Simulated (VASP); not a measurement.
# Al6N5 (a cell with a defect) in VASP: notebook

Al6N5 (a cell with a defect) is run at these levels: PBEsol; tasks: single point.

All numbers are computed with VASP 6.6.1; they aren't measurements. Logs are shortened: lines on timing, memory, paths and dates and some standing lists are left out, and cuts for length are marked.

### Step 1. The cell of the first run

The cell holds a defect, 11 atoms: a = 5.295 Å, b = 5.295 Å, c = 5.295 Å, α = 65.36°, β = 65.36°, γ = 65.36°.

### Step 2. Single point, PBEsol

INCAR reads:

```
ALGO = Normal
EDIFF = 1E-7
ENCUT = 520
GGA = PS
ISIF = 2
ISMEAR = 0
LASPH = T
LCHARG = F
LREAL = F
LWAVE = F
NBANDS = 32
NELECT = 40.0
NELM = 80
PREC = Accurate
SIGMA = 0.05
```

KPOINTS reads:

```
k-points
0
Gamma
  6 6 6
```

POSCAR reads:

```
Al6N5
1.0
   -3.3014697842      0.0000000000      4.1398709024
    1.6507348921     -2.8591567030      4.1398709024
    1.6507348921      2.8591567030      4.1398709024
Al N
6 5
Direct
    0.2500000000      0.9166666667      0.5833333333
    0.5833333333      0.2500000000      0.9166666667
    0.9166666667      0.5833333333      0.2500000000
    0.7500000000      0.0833333333      0.4166666667
    0.0833333333      0.4166666667      0.7500000000
    0.4166666667      0.7500000000      0.0833333333
    0.4166666667      0.0833333333      0.7500000000
    0.7500000000      0.4166666667      0.0833333333
    1.0128388018      0.2110974245      0.6119681132
    0.2500000000      0.5833333333      0.9166666667
    0.5833333333      0.9166666667      0.2500000000
```

Potentials or basis: VASP PAW PBE potentials, release 64 (Al, N).

Run with:

```bash
$ cat potpaw_PBE.64/Al/POTCAR potpaw_PBE.64/N/POTCAR > POTCAR
$ mpirun -np 1 vasp_std > vasp.out
```

OUTCAR:

```text
EDIFF = 1E-7
   ENCUT = 520
   GGA = PS
   ISIF = 2
   ISMEAR = 0
   LASPH = T
   LREAL = F
   NELECT = 40.0
   NELM = 80
   PREC = Accurate

 ion  position               nearest neighbor table
   1  0.250  0.917  0.583-   9 1.56  11 1.91  10 1.91   7 2.07   4 2.81   4 2.81   5 2.81   6 2.81
                             5 2.81   6 2.81   2 3.30   3 3.30   2 3.30   3 3.30   2 3.30   3 3.30
   2  0.583  0.250  0.917-  10 1.91  11 1.91   7 2.07   8 2.07   9 2.16   6 2.81   6 2.81   4 2.81
                             5 2.81   5 2.81   4 2.81   3 3.30   1 3.30   1 3.30   3 3.30   1 3.30
   3  0.917  0.583  0.250-  10 1.91  11 1.91   8 2.07   9 2.16   5 2.81   5 2.81   4 2.81   6 2.81
                             6 2.81   4 2.81   2 3.30   1 3.30   1 3.30   1 3.30   2 3.30   2 3.30
   4  0.750  0.083  0.417-   7 1.91   8 1.91  11 2.07   9 2.46   1 2.81   1 2.81   3 2.81   2 2.81
                             3 2.81   2 2.81   5 3.30   6 3.30   6 3.30   5 3.30   6 3.30   5 3.30
   5  0.083  0.417  0.750-   9 1.76   8 1.91   7 1.91  10 2.07   3 2.81   3 2.81   1 2.81   2 2.81
                             2 2.81   1 2.81   6 3.30   4 3.30   4 3.30   6 3.30   6 3.30   4 3.30
   6  0.417  0.750  0.083-   8 1.91   7 1.91  10 2.07  11 2.07   2 2.81   2 2.81   3 2.81   1 2.81
                             3 2.81   1 2.81   5 3.30   4 3.30   4 3.30   4 3.30   5 3.30   5 3.30
   7  0.417  0.083  0.750-   4 1.91   6 1.91   5 1.91   2 2.07   1 2.07
   8  0.750  0.417  0.083-   5 1.91   6 1.91   4 1.91   3 2.07   2 2.07
   9  0.013  0.211  0.612-   1 1.56   5 1.76   3 2.16   2 2.16   4 2.46
  10  0.250  0.583  0.917-   2 1.91   3 1.91   1 1.91   5 2.07   6 2.07
  11  0.583  0.917  0.250-   1 1.91   2 1.91   3 1.91   4 2.07   6 2.07

  LATTYP: Found a trigonal (rhomboedric) cell.
 ALAT       =     5.2951141465
 COS(alpha) =     0.4168835952

  Lattice vectors:

 A1 = (  -3.3014697842,   0.0000000000,   4.1398709024)
 A2 = (   1.6507348921,  -2.8591567030,   4.1398709024)
 A3 = (   1.6507348921,   2.8591567030,   4.1398709024)

Analysis of symmetry for initial positions (statically):
=====================================================================
 Subroutine PRICEL returns:
 Original cell was already a primitive cell.

 Routine SETGRP: Setting up the symmetry group for a
 trigonal (rhombohedral) supercell.

 Subroutine GETGRP returns: Found  1 space group operations
 (whereof  1 operations were pure point group operations)
 out of a pool of 12 trial point group operations.

The static configuration has the point symmetry C_1 .

Analysis of symmetry for dynamics (positions and initial velocities):
=====================================================================
 Subroutine PRICEL returns:
 Original cell was already a primitive cell.

 Routine SETGRP: Setting up the symmetry group for a
 trigonal (rhombohedral) supercell.

 Subroutine GETGRP returns: Found  1 space group operations
 (whereof  1 operations were pure point group operations)
 out of a pool of 12 trial point group operations.

The dynamic configuration has the point symmetry C_1 .

 Subroutine INISYM returns: Found  1 space group operations
 (whereof  1 operations are pure point group operations),
 and found     1 'primitive' translations

----------------------------------------------------------------------------------------

                                     Primitive cell

  volume of cell :     117.2339

  direct lattice vectors                    reciprocal lattice vectors
    -3.301469784  0.000000000  4.139870902    -0.201930264  0.000000000  0.080517809
     1.650734892 -2.859156703  4.139870902     0.100965132 -0.174876739  0.080517809
     1.650734892  2.859156703  4.139870902     0.100965132  0.174876739  0.080517809

  length of vectors
     5.295114147  5.295114147  5.295114147     0.217391235  0.217391235  0.217391235

  position of ions in fractional coordinates (direct lattice)
     0.250000000  0.916666667  0.583333333
     0.583333333  0.250000000  0.916666667
     0.916666667  0.583333333  0.250000000
     0.750000000  0.083333333  0.416666667
     0.083333333  0.416666667  0.750000000
     0.416666667  0.750000000  0.083333333
     0.416666667  0.083333333  0.750000000
     0.750000000  0.416666667  0.083333333
     0.012838802  0.211097424  0.611968113
     0.250000000  0.583333333  0.916666667
     0.583333333  0.916666667  0.250000000

  ion indices of the primitive-cell ions
   primitive index   ion index
                 1           1
                 2           2
                 3           3
                 4           4
                 5           5
                 6           6
                 7           7
                 8           8
                 9           9
                10          10
                11          11

----------------------------------------------------------------------------------------

 KPOINTS: k-points

Automatic generation of k-mesh.
 Grid dimensions read from file:
 generate k-points for:    6    6    6

 Generating k-lattice:

  Cartesian coordinates                     Fractional coordinates (reciprocal lattice)
    -0.033655044  0.000000000  0.013419635     0.166666667  0.000000000  0.000000000
     0.016827522 -0.029146123  0.013419635     0.000000000  0.166666667  0.000000000
     0.016827522  0.029146123  0.013419635     0.000000000  0.000000000  0.166666667

  Length of vectors
     0.036231873  0.036231873  0.036231873

  Shift w.r.t. Gamma in fractional coordinates (k-lattice)
     0.000000000  0.000000000  0.000000000

 Subroutine IBZKPT returns following result:
 ===========================================

 Found    112 irreducible k-points:

 Following reciprocal coordinates:
            Coordinates               Weight
  0.000000  0.000000  0.000000      1.000000
  0.166667 -0.000000 -0.000000      2.000000
 -0.000000  0.166667 -0.000000      2.000000
 -0.000000 -0.000000  0.166667      2.000000
  0.333333  0.000000  0.000000      2.000000
  0.000000  0.333333 -0.000000      2.000000
[... 16 lines left out ...]
 -0.166667  0.500000 -0.000000      2.000000
  0.166667 -0.000000  0.500000      2.000000
 [... further k-points ...]
   k-points           NKPTS =    112   k-points in BZ     NKDIM =    112   number of bands    NBANDS=     32
   number of dos      NEDOS =    301   number of ions     NIONS =     11
   total plane-waves  NPLWV =  64000
   dimension x,y,z NGX =    40 NGY =   40 NGZ =   40
   dimension x,y,z NGXF=    80 NGYF=   80 NGZF=   80
   ions per type =               6   5
   NGX,Y,Z   is equivalent  to a cutoff of  12.56, 12.56, 12.56 a.u.
   NGXF,Y,Z  is equivalent  to a cutoff of  25.12, 25.12, 25.12 a.u.
 SYSTEM =  unknown system
   PREC   = accura    normal or accurate (medium, high low for compatibility)
   ISTART =      0    job   : 0-new  1-cont  2-samecut
   ICHARG =      2    charge: 1-file 2-atom 10-const
   ISPIN  =      1    spin polarized calculation?
   LNONCOLLINEAR =      F non collinear calculations
   LSORBIT =      F    spin-orbit coupling
   LASPH  =      T    aspherical Exc in radial PAW
   ENCUT  =  520.0 eV  38.22 Ry    6.18 a.u.   9.85  9.85  9.85*2*pi/ulx,y,z
   NELM   =     80;   NELMIN=  2; NELMDL= -5     # of ELM steps
   EDIFF  = 0.1E-06   stopping-criterion for ELM
   LREAL  =      F    real-space projection
   EDIFFG = 0.1E-05   stopping-criterion for IOM
   NSW    =      0    number of steps for IOM
   IBRION =     -1    ionic relax: 0-MD 1-quasi-New 2-CG
   NFREE  =      0    steps in history (QN), initial steepest desc. (CG)
   ISIF   =      2    stress and relaxation
   ISYM   =      2    0-nonsym 1-usesym 2-fastsym
   POTIM  = 0.5000    time-step for ionic-motion
   TEBEG  =    0.0;   TEEND  =   0.0 temperature during run
   PSTRESS=    0.0 pullay stress
   NELECT =      40.0000    total number of electrons
   NUPDOWN=      -1.0000    fix difference up-down
   EMIN   =  10.00;   EMAX   =-10.00  energy-range for DOS
   EFERMI =   0.00;   METHOD = LEGACY
   ISMEAR =     0;   SIGMA  =   0.05  broadening in eV -4-tet -1-fermi 0-gaus
   EFERMI_NEDOS =   21; number of points for ismear=-14 and -15
   IALGO  =     38    algorithm
   IMIX   =      4    mixing-type and parameters
     AMIX     =   0.40;   BMIX     =  1.00
     AMIX_MAG =   1.60;   BMIX_MAG =  1.00
  volume/ion in A,a.u.               =      10.66        71.92
  Fermi-wavevector in a.u.,A,eV,Ry     =   1.143959  2.161769 17.805152  1.308642
  Thomas-Fermi vector in A             =   2.280652
   LORBIT       =      0    0 simple, 1 ext, 2 COOP (PROOUT), +10 PAW based schemes
   GGA     = PS    functional components
   LHFCALC =     F    Hartree Fock is set to
   AEXX    =    0.0000 exact exchange contribution
   IVDW    =     0    specifies the selected vdW correction
   LEPSILON=     F    determine dielectric tensor
   LRPA    =     F    only Hartree local field effects (RPA)
 non-spin polarized calculation
 Gauss-broadening in eV      SIGMA  =   0.05
  energy-cutoff  :      520.00
  volume of cell :      117.23
 maximum number of plane-waves:      3199
   NGX = 19   NGY = 19   NGZ = 19

 number of electron      40.0000000 magnetization

 Free energy of the ion-electron system (eV)
  ---------------------------------------------------
  ext. energy  EPLUGINS =         0.00000000
  ---------------------------------------------------
  free energy    TOTEN  =       -99.82193029 eV

  energy without entropy =      -99.81824171  energy(sigma->0) =      -99.82008600

 E-fermi :   6.6844     XC(G=0): -10.7617

 val. band max:        6.6800505370   @ k =  -0.1667   0.1667   0.1667
 cond. band min:       6.6852406767   @ k =   0.1667  -0.1667  -0.3333
 fundamental gap:      0.0051901398
 Fermi energy:         6.6844456744

 k-point     1 :       0.0000    0.0000    0.0000
  band No.  band energies     occupation
      1      -9.0477      2.00000
      2      -7.0013      2.00000
      3      -6.6418      2.00000
      4      -6.3180      2.00000
      5      -5.7591      2.00000
      6       0.8392      2.00000
[... 829 lines left out ...]
     31      15.5357      0.00000
     32      16.4739      0.00000

 [... further k-points ...]

------------------------ aborting loop because EDIFF is reached ----------------------------------------

  FORCE on cell =-STRESS in cart. coord.  units (eV):
  Direction    XX          YY          ZZ          XY          YZ          ZX
  --------------------------------------------------------------------------------------
  -------------------------------------------------------------------------------------
  Total      -21.1407522    -30.3276106    -28.1289544     -6.5627910     -3.8589770      5.5615871
  in kB     -288.9200484   -414.4722314   -384.4243004    -89.6903704    -52.7387014     76.0074188
  external PRESSURE =    -362.6055268 kB  Pullay stress =       0.0000000 kB

 VOLUME and BASIS-vectors are now :
 -----------------------------------------------------------------------------
  energy-cutoff  :      520.00
  volume of cell :      117.23
      direct lattice vectors                 reciprocal lattice vectors
    -3.301469784  0.000000000  4.139870902    -0.201930264  0.000000000  0.080517809
     1.650734892 -2.859156703  4.139870902     0.100965132 -0.174876739  0.080517809
     1.650734892  2.859156703  4.139870902     0.100965132  0.174876739  0.080517809

 POSITION                                       TOTAL-FORCE (eV/Angst)
 -----------------------------------------------------------------------------------
      1.65073     -0.95305      7.24477        -8.133458      4.636673      0.230384
      0.00000      1.90610      7.24477        -0.564048      0.123465      0.686092
     -1.65073     -0.95305      7.24477        -0.572700      0.393153     -2.340275
     -1.65073      0.95305      5.17484         1.350285     -0.959417     -0.808687
      1.65073      0.95305      5.17484         0.761138      1.787059      3.056789
     -0.00000     -1.90610      5.17484        -1.716194     -0.840138     -0.071795
     -0.00000      1.90610      5.17484        -1.367519      0.186972      2.133215
     -1.65073     -0.95305      5.17484         0.359706      0.757828      0.610658
      1.31628      1.14615      3.46054         9.847928     -6.768213     -3.467182
      1.65073      0.95305      7.24477         0.304750     -0.388225      0.043426
      0.00000     -1.90610      7.24477        -0.269886      1.070843     -0.072625
 -----------------------------------------------------------------------------------
    total drift:                               -0.000151      0.000032      0.000254

  FREE ENERGIE OF THE ION-ELECTRON SYSTEM (eV)
  ---------------------------------------------------
  free  energy   TOTEN  =       -99.8219302851 eV

  energy  without entropy=      -99.8182417094  energy(sigma->0) =      -99.82008600
```

It took 15 min on 1 thread of Intel Xeon 8259CL, shared host; peak memory 0.44 GiB.

Results:

```
Free energy   : -99.8219 eV
Largest force : 12.442 eV/Å
```

Forces in eV/Å, atoms in the order of the input:
```
Al  -8.133  4.637  0.230
Al  -0.564  0.123  0.686
Al  -0.573  0.393 -2.340
Al   1.350 -0.959 -0.809
Al   0.761  1.787  3.057
Al  -1.716 -0.840 -0.072
N   -1.368  0.187  2.133
N    0.360  0.758  0.611
N    9.848 -6.768 -3.467
N    0.305 -0.388  0.043
N   -0.270  1.071 -0.073
```

Levels at points of the mesh, in eV from the Fermi level:
| k point | band 17 | band 18 | band 19 | band 20 | band 21 | band 22 | band 23 | band 24 |
| --- | --- | --- | --- | --- | --- | --- | --- | --- |
| (0.00, 0.00, 0.00) | -1.72 | -0.55 | -0.45 | -0.01 | 0.41 | 3.88 | 4.07 | 4.67 |
| (0.50, 0.00, 0.00) | -1.56 | -1.18 | -0.81 | -0.26 | 0.45 | 3.23 | 4.22 | 4.67 |
| (0.00, 0.50, 0.00) | -1.38 | -1.24 | -0.71 | -0.18 | 0.11 | 3.11 | 3.96 | 4.80 |
| (0.00, 0.00, 0.50) | -1.28 | -1.11 | -0.33 | -0.01 | 0.04 | 3.16 | 4.31 | 4.72 |
| (0.50, 0.50, 0.00) | -1.74 | -1.50 | -0.75 | -0.32 | 0.12 | 3.53 | 3.95 | 4.79 |
| (0.50, 0.00, 0.50) | -1.70 | -1.20 | -0.77 | -0.18 | 0.23 | 3.65 | 3.76 | 4.35 |
| (0.00, 0.50, 0.50) | -1.76 | -1.33 | -0.50 | -0.16 | 0.24 | 3.47 | 4.12 | 4.52 |
| (0.50, 0.50, 0.50) | -1.79 | -1.67 | -1.47 | -1.17 | 0.91 | 3.54 | 3.71 | 4.02 |

Caveat: the cell carries a net charge on a neutralising background, which shifts energy and pressure; the cell differs from its parent crystal (atoms taken out, atom 9 moved 0.000 of the way to it and +0.525 Å across, host rigid); the cell is charged against a uniform background, so pressure and absolute levels hang on convention; the PAW data sets were made with another functional, which shifts forces and pressure a little.

### Step 3. Single point, PBEsol

INCAR reads:

```
  PREC = Accurate
  ENCUT = 520
  EDIFF = 1E-6
  ISMEAR = 0
  SIGMA = 0.05
  LREAL = False
  LASPH = True
  NELM = 80
  ALGO = Normal
  ISIF = 2
  LWAVE = False
  LCHARG = True
  GGA = PS
  LELF = True
  LVHAR = True
  NELECT = 40.0
  NBANDS = 32
```

KPOINTS reads:

```
Automatic mesh
0
Gamma
  6 6 6
```

POSCAR: that of step 2 with these lines changed.

```diff
@@ -16,3 +16,3 @@
     0.7500000000      0.4166666667      0.0833333333
-    1.0128388018      0.2110974245      0.6119681132
+    0.9679426216      0.0129675252      0.4904550734
     0.2500000000      0.5833333333      0.9166666667
```

Potentials or basis: VASP PAW PBE potentials, release 64 (Al, N).

Run with:

```bash
$ cat potpaw_PBE.64/Al/POTCAR potpaw_PBE.64/N/POTCAR > POTCAR
$ mpirun -np 1 vasp_std > vasp.out
```

It took 14 min on 1 thread of Intel Xeon 8259CL, shared host; peak memory 0.44 GiB.

The run converged. Its results:

| Property | Result |
| --- | --- |
| Free energy | -89.6954 eV |
| Largest force | 53.249 eV/Å |

Forces on the atoms (eV/Å):
```
Al   -5.311   2.824   7.261
Al    0.951   1.098  -0.421
Al   -0.441  -1.393  -3.039
Al   30.716 -17.443 -39.846
Al    0.619   1.577   2.960
Al   -1.062  -1.234   0.339
N     1.623  -1.200  -0.416
N    -0.078  -1.185  -1.050
N   -26.195  15.070  33.631
N     0.205   0.668   0.742
N    -1.028   1.217  -0.161
```

Levels at points of the mesh, in eV from the Fermi level:
```csv
k point,band 16,band 17,band 18,band 19,band 20,band 21,band 22,band 23,band 24,band 25
"(0.00, 0.00, 0.00)",-1.41,-1.06,-0.62,-0.44,0.00,0.22,3.22,3.75,5.29,5.95
"(0.50, 0.00, 0.00)",-1.48,-1.35,-0.90,-0.54,-0.40,0.01,2.62,4.36,4.79,5.67
"(0.00, 0.50, 0.00)",-1.93,-1.47,-0.81,-0.60,-0.34,0.87,1.68,3.99,5.21,5.62
"(0.00, 0.00, 0.50)",-1.40,-1.19,-0.90,-0.44,-0.27,0.19,3.47,4.04,4.61,5.27
"(0.50, 0.50, 0.00)",-2.02,-1.46,-1.13,-0.62,-0.39,1.12,1.76,4.29,5.24,5.62
"(0.50, 0.00, 0.50)",-1.60,-1.38,-0.59,-0.48,-0.44,-0.23,3.79,4.34,4.57,5.38
"(0.00, 0.50, 0.50)",-2.02,-1.84,-1.02,-0.72,0.15,1.04,2.15,4.50,4.71,4.78
"(0.50, 0.50, 0.50)",-1.62,-1.53,-1.46,-0.88,-0.53,0.95,2.89,3.99,4.71,5.11
```

Caveat: the cell carries a net charge on a neutralising background, which shifts energy and pressure; the cell differs from its parent crystal (atoms taken out, atom 9 moved 0.500 of the way to it and -0.175 Å across, host rigid); the cell is charged against a uniform background, so pressure and absolute levels hang on convention; atoms lie so close that the PAW spheres overlap strongly, which falsifies energies and pressures; the PAW data sets were made with another functional, which shifts forces and pressure a little.

(Continued in part 2 of 2.)
